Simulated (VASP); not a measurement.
# MnS (zincblende type) (F-43m) in VASP: a series of runs

Runs on MnS (zincblende type). Level: PBE. Tasks: electric field gradients.

All numbers are computed with VASP 6.6.1; they aren't measurements. Logs are shortened: lines on timing, memory, paths and dates and some standing lists are left out, and cuts for length are marked.

### 1 The cell of the first run

It takes space group F-43m (No. 216, cubic). Conventional cell: a = 5.677 Å, b = 5.677 Å, c = 5.677 Å, α = 90.00°, β = 90.00°, γ = 90.00°. Within 3.2 Å of Mn (site symmetry -43m) lie 4 S at 2.46 Å. Within 3.2 Å of S (site symmetry -43m) lie 4 Mn at 2.46 Å.

### 2 Electric field gradients, PBE, collinear spin, ferromagnetic start (22.87 Å³/atom)

Contents of INCAR:

```
ALGO = Normal
EDIFF = 1E-8
ENCUT = 520
GGA = PE
ISIF = 2
ISMEAR = -1
ISPIN = 2
LASPH = True
LCHARG = False
LEFG = True
LMAXMIX = 4
LORBIT = 11
LREAL = False
LWAVE = False
MAGMOM = 4 0
NBANDS = 20
NELM = 150
PREC = Accurate
SIGMA = 0.05
```

Contents of KPOINTS:

```
k-points
0
Gamma
  12 12 12
```

Contents of POSCAR:

```
MnS
1.0
    0.0000000000      2.8383840092      2.8383840092
    2.8383840092      0.0000000000      2.8383840092
    2.8383840092      2.8383840092      0.0000000000
Mn S
1 1
Direct
    0.0000000000      0.0000000000      0.0000000000
    0.2500000000      0.2500000000      0.2500000000
```

Potentials or basis: VASP PAW PBE potentials, release 64 (Mn_pv, S).

Launch:

```console
> cat potpaw_PBE.64/Mn_pv/POTCAR potpaw_PBE.64/S/POTCAR > POTCAR
> mpirun -np 1 vasp_std > vasp.out
```

OUTCAR:

```text
EDIFF = 1E-8
   ENCUT = 520
   GGA = PE
   ISIF = 2
   ISMEAR = -1
   ISPIN = 2
   LASPH = True
   LORBIT = 11
   LREAL = False
   NELM = 150
   PREC = Accurate

 ion  position               nearest neighbor table
   1  0.000  0.000  0.000-   2 2.46   2 2.46   2 2.46   2 2.46
   2  0.250  0.250  0.250-   1 2.46   1 2.46   1 2.46   1 2.46

  LATTYP: Found a face centered cubic cell.
 ALAT       =     5.6767680184

  Lattice vectors:

 A1 = (   0.0000000000,   2.8383840092,   2.8383840092)
 A2 = (   2.8383840092,   0.0000000000,   2.8383840092)
 A3 = (   2.8383840092,   2.8383840092,   0.0000000000)

Analysis of symmetry for initial positions (statically):
=====================================================================
 Subroutine PRICEL returns:
 Original cell was already a primitive cell.

 Routine SETGRP: Setting up the symmetry group for a
 face centered cubic supercell.

 Subroutine GETGRP returns: Found 24 space group operations
 (whereof 24 operations were pure point group operations)
 out of a pool of 48 trial point group operations.

The static configuration has the point symmetry T_d .

Analysis of symmetry for dynamics (positions and initial velocities):
=====================================================================
 Subroutine PRICEL returns:
 Original cell was already a primitive cell.

 Routine SETGRP: Setting up the symmetry group for a
 face centered cubic supercell.

 Subroutine GETGRP returns: Found 24 space group operations
 (whereof 24 operations were pure point group operations)
 out of a pool of 48 trial point group operations.

The dynamic configuration has the point symmetry T_d .

Analysis of structural, dynamic, and magnetic symmetry:
=====================================================================
 Subroutine PRICEL returns:
 Original cell was already a primitive cell.

 Routine SETGRP: Setting up the symmetry group for a
 face centered cubic supercell.

 Subroutine GETGRP returns: Found 24 space group operations
 (whereof 24 operations were pure point group operations)
 out of a pool of 48 trial point group operations.

The overall configuration has the point symmetry T_d .

 Subroutine INISYM returns: Found 24 space group operations
 (whereof 24 operations are pure point group operations),
 and found     1 'primitive' translations

----------------------------------------------------------------------------------------

                                     Primitive cell

  volume of cell :      45.7344

  direct lattice vectors                    reciprocal lattice vectors
     0.000000000  2.838384009  2.838384009    -0.176156573  0.176156573  0.176156573
     2.838384009  0.000000000  2.838384009     0.176156573 -0.176156573  0.176156573
     2.838384009  2.838384009  0.000000000     0.176156573  0.176156573 -0.176156573

  length of vectors
     4.014081161  4.014081161  4.014081161     0.305112135  0.305112135  0.305112135

  position of ions in fractional coordinates (direct lattice)
     0.000000000  0.000000000  0.000000000
     0.250000000  0.250000000  0.250000000

  ion indices of the primitive-cell ions
   primitive index   ion index
                 1           1
                 2           2

----------------------------------------------------------------------------------------

 KPOINTS: k-points

Automatic generation of k-mesh.
 Grid dimensions read from file:
 generate k-points for:   12   12   12

 Generating k-lattice:

  Cartesian coordinates                     Fractional coordinates (reciprocal lattice)
    -0.014679714  0.014679714  0.014679714     0.083333333  0.000000000  0.000000000
     0.014679714 -0.014679714  0.014679714     0.000000000  0.083333333  0.000000000
     0.014679714  0.014679714 -0.014679714     0.000000000  0.000000000  0.083333333

[... 57 lines left out ...]
   LREAL  =      F    real-space projection
   EDIFFG = 0.1E-06   stopping-criterion for IOM
   NSW    =      0    number of steps for IOM
   IBRION =     -1    ionic relax: 0-MD 1-quasi-New 2-CG
   NFREE  =      0    steps in history (QN), initial steepest desc. (CG)
   ISIF   =      2    stress and relaxation
   ISYM   =      2    0-nonsym 1-usesym 2-fastsym
   POTIM  = 0.5000    time-step for ionic-motion
   TEBEG  =    0.0;   TEEND  =   0.0 temperature during run
   PSTRESS=    0.0 pullay stress
   NELECT =      19.0000    total number of electrons
   NUPDOWN=      -1.0000    fix difference up-down
   EMIN   =  10.00;   EMAX   =-10.00  energy-range for DOS
   EFERMI =   0.00;   METHOD = LEGACY
   ISMEAR =    -1;   SIGMA  =   0.05  broadening in eV -4-tet -1-fermi 0-gaus
   EFERMI_NEDOS =   21; number of points for ismear=-14 and -15
   IALGO  =     38    algorithm
   IMIX   =      4    mixing-type and parameters
     AMIX     =   0.40;   BMIX     =  1.00
     AMIX_MAG =   1.60;   BMIX_MAG =  1.00
  volume/ion in A,a.u.               =      22.87       154.32
  Fermi-wavevector in a.u.,A,eV,Ry     =   1.221551  2.308396 20.302429  1.492186
  Thomas-Fermi vector in A             =   2.356729
   LORBIT       =     11    0 simple, 1 ext, 2 COOP (PROOUT), +10 PAW based schemes
   GGA     = PE    functional components
   LHFCALC =     F    Hartree Fock is set to
   AEXX    =    0.0000 exact exchange contribution
   IVDW    =     0    specifies the selected vdW correction
   LEPSILON=     F    determine dielectric tensor
   LRPA    =     F    only Hartree local field effects (RPA)
 spin polarized calculation
  energy-cutoff  :      520.00
  volume of cell :       45.73
 maximum number of plane-waves:      1248
 NGX is ok and might be reduce to    30
   NGX = 15   NGY = 15   NGZ = 15

 number of electron      19.0000002 magnetization       4.9762150

 Free energy of the ion-electron system (eV)
  ---------------------------------------------------
  ext. energy  EPLUGINS =         0.00000000
  ---------------------------------------------------
  free energy    TOTEN  =       -14.08553168 eV

  energy without entropy =      -14.08225021  energy(sigma->0) =      -14.08389095

 E-fermi :   4.1911     XC(G=0):  -9.1222

 val. band max:        4.1792992937   @ k =  -0.0833   0.0833   0.0000
 cond. band min:       4.2054430285   @ k =   0.0833   0.0000   0.0000
 fundamental gap:      0.0261437348
 Fermi energy:         4.1911380310

 spin component 1

 k-point     1 :       0.0000    0.0000    0.0000
  band No.  band energies     occupation
      1     -46.6394      1.00000
      2     -46.6394      1.00000
      3     -46.6394      1.00000
      4      -9.5289      1.00000
      5      -0.5956      1.00000
      6      -0.5956      1.00000
[... 541 lines left out ...]
     19      16.2258      0.00000
     20      17.6985      0.00000

 [... further k-points ...]

 spin component 2

 k-point     1 :       0.0000    0.0000    0.0000
  band No.  band energies     occupation
      1     -41.9919      1.00000
      2     -41.9919      1.00000
      3     -41.9919      1.00000
      4      -9.2293      1.00000
      5       0.9989      1.00000
      6       0.9989      1.00000
[... 541 lines left out ...]
     19      16.9909      0.00000
     20      18.5682      0.00000

 [... further k-points ...]

------------------------ aborting loop because EDIFF is reached ----------------------------------------

  FORCE on cell =-STRESS in cart. coord.  units (eV):
  Direction    XX          YY          ZZ          XY          YZ          ZX
  --------------------------------------------------------------------------------------
  -------------------------------------------------------------------------------------
  Total       -0.2705560     -0.2705560     -0.2705560      0.0000000      0.0000000      0.0000000
  in kB       -9.4781646     -9.4781646     -9.4781646      0.0000000      0.0000000      0.0000000
  external PRESSURE =      -9.4781646 kB  Pullay stress =       0.0000000 kB

 VOLUME and BASIS-vectors are now :
 -----------------------------------------------------------------------------
  energy-cutoff  :      520.00
  volume of cell :       45.73
      direct lattice vectors                 reciprocal lattice vectors
     0.000000000  2.838384009  2.838384009    -0.176156573  0.176156573  0.176156573
     2.838384009  0.000000000  2.838384009     0.176156573 -0.176156573  0.176156573
     2.838384009  2.838384009  0.000000000     0.176156573  0.176156573 -0.176156573

 POSITION                                       TOTAL-FORCE (eV/Angst)
 -----------------------------------------------------------------------------------
      0.00000      0.00000      0.00000        -0.000000     -0.000000     -0.000000
      1.41919      1.41919      1.41919         0.000000      0.000000      0.000000
 -----------------------------------------------------------------------------------
    total drift:                               -0.000001     -0.000001     -0.000001

  FREE ENERGIE OF THE ION-ELECTRON SYSTEM (eV)
  ---------------------------------------------------
  free  energy   TOTEN  =       -14.0855316830 eV

  energy  without entropy=      -14.0822502121  energy(sigma->0) =      -14.08389095

 Electric field gradients (V/A^2)
---------------------------------------------------------------------
 ion       V_xx      V_yy      V_zz      V_xy      V_xz      V_yz
---------------------------------------------------------------------
   1      -0.000    -0.000    -0.000     0.002     0.002     0.002
   2      -0.000    -0.000     0.000    -0.000    -0.000    -0.000
---------------------------------------------------------------------

 Electric field gradients after diagonalization (V/A^2)
 (convention: |V_zz| > |V_xx| > |V_yy|)
----------------------------------------------------------------------
 ion       V_xx      V_yy      V_zz     asymmetry (V_yy - V_xx)/ V_zz
----------------------------------------------------------------------
   1      -0.002    -0.002     0.005       0.000
   2       0.000     0.000    -0.001       0.000
----------------------------------------------------------------------

           NMR quadrupolar parameters

 Cq : quadrupolar parameter    Cq=e*Q*V_zz/h
 eta: asymmetry parameters     (V_yy - V_xx)/ V_zz
 Q  : nuclear electric quadrupole moment in mb (millibarn)
----------------------------------------------------------------------
 ion       Cq(MHz)       eta       Q (mb)
----------------------------------------------------------------------
   1       0.000       0.000       1.000
   2      -0.000       0.000       1.000
----------------------------------------------------------------------

 total charge

# of ion       s       p       d       tot
------------------------------------------
    1        0.253   6.197   4.888  11.338
    2        1.314   2.437   0.000   3.752
--------------------------------------------------
tot          1.567   8.634   4.888  15.089

 magnetization (x)

# of ion       s       p       d       tot
------------------------------------------
    1        0.049   0.062   4.266   4.377
    2        0.012   0.078   0.000   0.090
--------------------------------------------------
tot          0.061   0.140   4.266   4.467
```

Wall time 83 s (1 thread of Intel Xeon Platinum 8488C (Sapphire Rapids), shared host); peak memory 0.25 GiB.

What came out:

- Free energy: -14.0855 eV
- Pressure: -0.9 GPa
- Net moment: 4.98 μB per cell
- Site moments: Mn +4.38; S +0.09 μB
- Largest electric field gradient by atom: zero within the noise of the run
- Valence electrons inside the program's atomic spheres: Mn 11.34; S 3.75

Levels at points of the mesh, in eV from the Fermi level:
Spin up:
```tsv
k point	band 10	band 11	band 12	band 13	band 14	band 15
(0.00, 0.00, 0.00)	0.08	0.08	0.08	0.78	5.75	5.75
(0.50, 0.00, 0.00)	-2.95	-0.88	-0.88	2.79	6.17	6.17
(0.50, 0.50, 0.00)	-2.76	-2.19	-2.19	2.67	4.19	8.77
```
Spin down:
```
           k point  band 3  band 4  band 5  band 6  band 7  band 8  band 9  band 10  band 11  band 12
(0.00, 0.00, 0.00)  -46.18  -13.42   -3.19   -3.19   -3.19    0.85    0.85     1.83     2.90     2.90
(0.50, 0.00, 0.00)  -46.18  -12.83   -4.98   -3.13   -3.13    0.91    0.97     0.97     2.00     2.00
(0.50, 0.50, 0.00)  -46.18  -12.65   -4.90   -3.25   -3.25    0.10    0.86     1.25     1.31     1.31
```

Caveat: a cell with one magnetic atom can't hold antiferromagnetic order, which such compounds often take; semilocal functionals often make such compounds metallic where correlation or magnetic order opens a gap, which also shifts bond lengths.

[end of part 1 of 2]
